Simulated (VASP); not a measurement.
A run of VASP 6.6.1 is set up as follows.

INCAR

```
PREC = Accurate
ENCUT = 600
EDIFF = 1E-6
ISMEAR = 0
SIGMA = 0.15
LREAL = False
LASPH = True
NELM = 80
ALGO = Normal
ISIF = 3
LWAVE = False
LCHARG = False
GGA = PE
IBRION = 2
NSW = 36
EDIFFG = -0.08
```

File KPOINTS:

```
regular mesh
0
Gamma
  2 2 2
```

Contents of POSCAR:

```
BaCd3Se4
1.0
    4.2298544000     -4.3785687600      0.0000000000
    4.2298544000      4.3785687600      0.0000000000
    0.0000000000      0.0000000000      7.0226848500
Ba Cd Se
1 3 4
Direct
    0.0000000000      0.0000000000      0.0000000000
    0.0000000000      0.0000000000      0.6761132900
    0.0000000000      0.0000000000      0.3238867100
    0.5000000000      0.5000000000      0.0000000000
    0.6698454800      0.3301545200      0.1447341000
    0.3301545200      0.6698454800      0.1447341000
    0.3301545200      0.6698454800      0.8552659000
    0.6698454800      0.3301545200      0.8552659000
```

Potentials or basis: VASP PAW PBE potentials, release 64 (Ba_sv, Cd, Se).

The run is started by

```bash
$ cat potpaw_PBE.64/Ba_sv/POTCAR potpaw_PBE.64/Cd/POTCAR potpaw_PBE.64/Se/POTCAR > POTCAR
$ mpirun -np 1 vasp_std > vasp.out
```

Task: Estimate the relaxed volume.

Result: 33.43 Å³/atom.

Task: Predict the band gap on the k mesh.

Result: Zero (bands 35 and 36 overlap by 1.80 eV).

Task: Estimate the space group after relaxing (to 0.1 Å).

Result: Cmmm (No. 65).

Task: Predict the relaxed cell.

Result: a = 5.253 Å, b = 5.253 Å, c = 10.035 Å, α = 90.00°, β = 90.00°, γ = 104.97°.

Step by step:
```tsv
step	energy change (eV)	largest force (eV/Å)	pressure (GPa)	volume (Å³)
1	0.0000	39.4820	71.66	260.13
2	-5.4506	1.3748	-16.51	1098.05
3	-38.6847	1.7972	-3.02	547.96
4	-38.8350	1.7937	-3.01	537.86
5	-40.4365	2.6134	-1.01	386.47
6	-40.4368	2.6671	-0.29	370.24
7	-40.4441	2.6479	-0.56	375.83
8	-42.5806	0.4127	-0.09	369.85
9	-42.6707	1.0715	0.69	367.20
10	-42.9981	0.4564	-0.78	375.60
11	-43.0820	0.1674	-1.76	382.53
12	-43.3939	0.1773	-1.57	363.50
13	-44.0146	0.8267	-0.42	305.65
14	-44.1571	0.6647	-0.59	291.09
15	-44.1621	0.6566	-0.58	287.54
16	-44.4078	0.7464	-0.77	281.93
17	-44.9974	0.5286	-0.25	264.93
18	-42.8731	7.0268	7.95	230.21
19	-45.0065	0.4987	0.00	261.89
20	-45.0171	0.3696	0.70	255.55
21	-45.0287	0.4024	0.36	258.28
22	-45.1138	0.3062	0.64	259.06
23	-45.1236	0.2657	0.84	259.41
24	-45.1728	0.2094	-0.01	266.23
25	-45.1799	0.2183	-0.44	270.20
26	-45.2015	0.1662	-0.21	268.74
27	-45.2141	0.1640	0.19	266.42
28	-45.2227	0.0894	-0.03	267.59
29	-45.2227	0.0909	-0.05	267.65
30	-45.2253	0.0324	0.10	267.45
```

Caveat: the k points lie up to 0.62 Å⁻¹ apart in the final cell, too coarse for converged energies and pressures of a metal; a cell axis changed by over 15 % at a fixed basis, so the end point is rough; spin-orbit coupling is left out, which moves the levels of the heavy elements; the relaxation stopped at a loose force limit of 0.08 eV/Å, so its end isn't a converged minimum.

Timing: the PBE cell relaxation behind this (8 atoms in its input) took 65 min of wall time on one MPI rank of Intel Xeon 8259CL. The host was shared with other jobs, which can slow a run.
